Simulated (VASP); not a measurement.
Crystal: Rb4O.

```
Rb O
1.0
    -3.78720    3.78720    3.38759
     3.78720   -3.78720    3.38759
     3.78720    3.78720   -3.38759
Rb O
4 1
Direct
  0.50000 0.23447 0.73447
  0.50000 0.76553 0.26553
  0.23447 0.50000 0.73447
  0.76553 0.50000 0.26553
  0.50000 0.50000 0.00000
```

The cell was generated, and may not be a known phase.

- Program: VASP 6.6.1
- Task: relaxation of cell and atoms
- Functional: PBE
- Potentials or basis: VASP PAW PBE potentials, release 64 (Rb_sv, O_h)
- Cutoff: 1340 eV
- k mesh: 4 × 4 × 4
- Occupations: gaussian, width 0.1 eV
- Spin: no spin polarisation

At the start: pressure 19.2 GPa; volume 38.87 Å³/atom.

Task: How do energy, volume and symmetry change on relaxing?

Result: Over 18 steps the energy falls by 1390.6 meV/atom and the volume is 73.28 Å³/atom (+88.5 %); space group I4/mmm (No. 139, to 0.1 Å) before and after.

Step by step:
| step | energy change (eV) | largest force (eV/Å) | pressure (GPa) | volume (Å³) |
| --- | --- | --- | --- | --- |
| 1 | 0.0000 | 7.3869 | 19.22 | 194.35 |
| 2 | -5.1927 | 1.3384 | -0.51 | 349.63 |
| 3 | -6.2208 | 0.7065 | 1.23 | 268.56 |
| 4 | -6.2185 | 0.7581 | 1.11 | 270.83 |
| 5 | -6.4030 | 0.6625 | 0.77 | 286.24 |
| 6 | -6.7462 | 0.4614 | 0.07 | 335.84 |
| 7 | -6.7958 | 0.2889 | -0.66 | 450.97 |
| 8 | -6.8641 | 0.3251 | -0.37 | 394.86 |
| 9 | -6.9108 | 0.0150 | 0.08 | 382.95 |
| 10 | -6.9116 | 0.0533 | 0.03 | 384.20 |
| 11 | -6.9153 | 0.0468 | 0.02 | 385.02 |
| 12 | -6.9247 | 0.0281 | 0.00 | 387.42 |
| 13 | -6.9358 | 0.0078 | -0.04 | 391.91 |
| 14 | -6.9306 | 0.0778 | -0.12 | 399.63 |
| 15 | -6.9377 | 0.0390 | -0.05 | 394.62 |
| 16 | -6.9458 | 0.0023 | -0.08 | 386.10 |
| 17 | -6.9501 | 0.0469 | -0.10 | 376.93 |
| 18 | -6.9528 | 0.0162 | 0.05 | 366.42 |

Final structure:
```yaml
crystal:
  lattice:
    - [-5.07319, 5.07319, 3.55921]
    - [5.07319, -5.07319, 3.55921]
    - [5.07319, 5.07319, -3.55921]
  atoms:
    - { symbol: Rb, position: [0.50000, 0.24516, 0.74516] }
    - { symbol: Rb, position: [0.50000, 0.75484, 0.25484] }
    - { symbol: Rb, position: [0.24516, 0.50000, 0.74516] }
    - { symbol: Rb, position: [0.75484, 0.50000, 0.25484] }
    - { symbol: O, position: [0.50000, 0.50000, 0.00000] }
```

Caveat: the volume moved by over 15 % at a fixed basis, so the end points are rough.

Cost: the PBE cell relaxation behind this (5 atoms in its input) took 59 min on one MPI rank of Intel Xeon 6975P-C (Granite Rapids). The command was `mpirun -np 1 vasp_std > vasp.out`. The host was shared with other jobs, which can slow a run.
